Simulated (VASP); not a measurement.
# Sc in VASP: settings compared, part 2 of 2

VASP 6.6.1. Earlier steps stand in the parts before.

## Step 3: Relaxation of cell and atoms, r2SCAN

This run uses another cell than the first one, of 23.09 Å³/atom.

Input file POSCAR:

```
Sc
1.0
    0.0000000000      2.2600000000      2.2600000000
    2.2600000000      0.0000000000      2.2600000000
    2.2600000000      2.2600000000      0.0000000000
Sc
1
Direct
    0.0000000000      0.0000000000      0.0000000000
```

Input file INCAR.step1:

```
SYSTEM = Sc
PREC = Accurate ; ENCUT = 600
ISMEAR = -1 ; SIGMA = 0.05
LREAL = .False. ; LASPH = .True.
NELM = 80 ; GGA = PE
ALGO = Normal ; EDIFF = 1E-4
LWAVE = .True. ; LCHARG = .False.
```

Input file INCAR.step2:

```
SYSTEM = Sc
PREC = Accurate ; ENCUT = 600
EDIFF = 1E-6 ; ISMEAR = -1
SIGMA = 0.05 ; LREAL = .False.
LASPH = .True. ; NELM = 80
ALGO = Normal ; ISIF = 3
LWAVE = .False. ; LCHARG = .False.
METAGGA = R2SCAN ; LMIXTAU = .True.
IBRION = 2 ; NSW = 60
EDIFFG = -0.01 ; ISTART = 1
```

Input file KPOINTS:

```
regular mesh
0
Gamma
  10 10 10
  0 0 0
```

Potentials or basis: VASP PAW PBE potentials, release 64 (Sc_sv).

On the command line:

```bash
$ cat potpaw_PBE.64/Sc_sv/POTCAR > POTCAR
$ cp INCAR.step1 INCAR
$ mpirun -np 1 vasp_std > vasp.out
$ cp INCAR.step2 INCAR
$ mpirun -np 1 vasp_std > vasp.out
```

OUTCAR:

```text
SYSTEM = Sc
   PREC = Accurate
   ENCUT = 600
   EDIFF = 1E-6
   ISMEAR = -1
   LREAL = .False.
   LASPH = .True.
   NELM = 80
   ISIF = 3
   METAGGA = R2SCAN
   IBRION = 2
   NSW = 60
   EDIFFG = -0.01
   ISTART = 1

 ion  position               nearest neighbor table
   1  0.000  0.000  0.000-

  LATTYP: Found a face centered cubic cell.
 ALAT       =     4.5200000000

  Lattice vectors:

 A1 = (   0.0000000000,   2.2600000000,   2.2600000000)
 A2 = (   2.2600000000,   0.0000000000,   2.2600000000)
 A3 = (   2.2600000000,   2.2600000000,   0.0000000000)

Analysis of symmetry for initial positions (statically):
=====================================================================
 Subroutine PRICEL returns:
[... 255 lines left out ...]
 Fermi energy:         3.6361784290

 k-point     1 :       0.0000    0.0000    0.0000
  band No.  band energies     occupation
      1     -47.9821      2.00000
      2     -25.4272      2.00000
      3     -25.4272      2.00000
      4     -25.4272      2.00000
      5      -1.8841      2.00000
      6       5.4043      0.00000
      7       5.4043      0.00000
      8       5.4043      0.00000
      9       6.8227      0.00000
[... 265 lines left out ...]
 k-point    24 :       0.4000    0.3000    0.0000
  band No.  band energies     occupation
      1     -47.9222      2.00000
      2     -25.7164      2.00000
      3     -25.5426      2.00000
      4     -25.5306      2.00000
      5       1.5076      2.00000
      6       3.5092      1.85375
      7       4.8706      0.00000
      8       6.8192      0.00000
      9       7.3228      0.00000

 [... further k-points ...]

------------------------ aborting loop because EDIFF is reached ----------------------------------------

  FORCE on cell =-STRESS in cart. coord.  units (eV):
  Direction    XX          YY          ZZ          XY          YZ          ZX
  --------------------------------------------------------------------------------------
  -------------------------------------------------------------------------------------
  Total        0.0002328      0.0002328      0.0002328      0.0000000     -0.0000000     -0.0000000
  in kB        0.0147895      0.0147895      0.0147895      0.0000000     -0.0000000     -0.0000000
  external PRESSURE =       0.0147895 kB  Pullay stress =       0.0000000 kB
[... 16 lines left out ...]
  FREE ENERGIE OF THE ION-ELECTRON SYSTEM (eV)
  ---------------------------------------------------
  free  energy   TOTEN  =       -11.3035915884 eV

  energy  without entropy=      -11.2850931902  energy(sigma->0) =      -11.29434239

 reached required accuracy - stopping structural energy minimisation
```

OUTCAR.step1:

```text
SYSTEM = Sc
   PREC = Accurate
   ENCUT = 600
   ISMEAR = -1
   LREAL = .False.
   LASPH = .True.
[... 505 lines left out ...]
 -----------------------------------------------------------------------------------
      0.00000      0.00000      0.00000         0.000000      0.000000      0.000000
 -----------------------------------------------------------------------------------
    total drift:                               -0.000000     -0.000000     -0.000000

  FREE ENERGIE OF THE ION-ELECTRON SYSTEM (eV)
  ---------------------------------------------------
  free  energy   TOTEN  =        -6.1891451598 eV

  energy  without entropy=       -6.1730644070  energy(sigma->0) =       -6.18110478
```

It took 2.1 min on 1 thread of Intel Xeon Platinum 8124M at 3.00GHz (Skylake/Cascade Lake), shared host; peak memory 0.18 GiB.

What came out:

* Free energy: -11.3036 eV
* Relaxed volume: 25.22 Å³/atom
* Relaxed cell: a = 3.292 Å, b = 3.292 Å, c = 3.292 Å, α = 60.00°, β = 60.00°, γ = 60.00°
* Space group after relaxing (to 0.1 Å): Fm-3m (No. 225)
* Energy gained by relaxing: 32.7 meV/atom
* Ionic steps: 3
* Pressure after relaxing: 0.0 GPa
* Band gap on the k mesh: zero (an odd number of electrons rules out a gap without spin polarisation)

Step by step:
```
step  energy change (eV)  largest force (eV/Å)  pressure (GPa)  volume (Å³)
   1              0.0000                0.0000            5.17        23.09
   2             -0.0314                0.0000           -0.84        25.66
   3             -0.0327                0.0000            0.00        25.22
```

Final structure:
```
Sc
1.0
     0.00000    2.32772    2.32772
     2.32772    0.00000    2.32772
     2.32772    2.32772    0.00000
Sc
1
Direct
  0.00000 0.00000 0.00000
```

Levels at points of the mesh, in eV from the Fermi level:
```tsv
k point	band 2	band 3	band 4	band 5	band 6	band 7	band 8	band 9
(0.00, 0.00, 0.00)	-29.06	-29.06	-29.06	-5.52	1.77	1.77	1.77	3.19
(0.50, 0.00, 0.00)	-29.44	-29.11	-29.11	-1.80	0.01	1.66	1.66	4.06
(0.50, 0.50, 0.00)	-29.42	-29.20	-29.20	-1.52	-0.55	1.79	4.07	4.27
```

Caveat: the PAW data sets were made with another functional, which shifts forces and pressure a little.

## Step 4: Single point, PBEsol+D4, non-collinear spin, zero start, spin-orbit coupling

This run uses another cell than the first one, of 22.93 Å³/atom.

Input file INCAR:

```
PREC = Accurate
ENCUT = 520
EDIFF = 1E-6
ISMEAR = 1
SIGMA = 0.05
LREAL = False
LASPH = True
NELM = 150
ALGO = Normal
ISIF = 2
LWAVE = False
LCHARG = False
MAGMOM = 0 0 0
LORBIT = 11
LSORBIT = True
GGA_COMPAT = False
LORBMOM = True
LMAXMIX = 4
GGA = PS
IVDW = 13
NBANDS = 22
```

Input file KPOINTS:

```
Automatic mesh
0
Gamma
  8 8 8
```

Input file POSCAR:

```
Sc
1.0
   -0.0000076866      2.2549497206      2.2542410477
    2.2549274311      0.0000066435      2.2542292652
    2.2552788716      2.2552876962     -0.0003489536
Sc
1
Direct
   -0.0023680000      0.0023790000      0.0038560000
```

On the command line:

```bash
$ cat potpaw_PBE.64/Sc_sv/POTCAR > POTCAR
$ mpirun -np 1 vasp_ncl > vasp.out
```

Run time: 47 s. Hardware: 1 thread of Intel Xeon 6975P-C (Granite Rapids), shared host; peak memory 0.26 GiB.

It converged, with:

| Quantity | Value |
| --- | --- |
| Free energy | -6.7235 eV |
| Pressure | -0.1 GPa |
| Net moment | 0.00 μB per cell |
| Valence electrons inside the program's atomic spheres | Sc 9.48 |
| Dispersion energy per atom | -0.167 eV |

Moments on the atoms (μB; x, y, z):
```
Sc  0.00 0.00 0.00
```

Caveat: the PAW data sets were made with another functional, which shifts forces and pressure a little.

## Step 5: The runs side by side

| task | level | spin | fixed moment (μB) | cell | k mesh | cutoff (eV) | smearing | pressure (GPa) | moment (μB) |
| --- | --- | --- | --- | --- | --- | --- | --- | --- | --- |
| single point | PBEsol | collinear, zero start | 0.0 | a = 3.153 Å, angles 60.0°, 1 atom | 10 × 10 × 10 | 500 | fermi-dirac 0.05 eV | 3.8 | 0.00 |
| relaxation of cell and atoms | r2SCAN | off | - | relaxed from a = 3.196 Å, angles 60.0°, 1 atom | 10 × 10 × 10 | 600 | fermi-dirac 0.05 eV | 0.0 | - |
| single point | PBEsol+D4 | non-collinear, zero start, SOC | - | a = 3.188, b = 3.188, c = 3.189 Å, angles 60.0°, 1 atom | 8 × 8 × 8 | 520 | methfessel-paxton 0.05 eV | -0.1 | 0.00 |

Alike in all rows: potentials or basis VASP PAW PBE potentials, release 64 (Sc_sv).

Caveats: the PAW data sets were made with another functional, which shifts forces and pressure a little; the cell stands under pressure (at least some runs); the total moment is fixed, so each spin has its own Fermi level (at least some runs).

Total energies depend on the potentials used, so only differences within one code and one set of settings carry meaning.
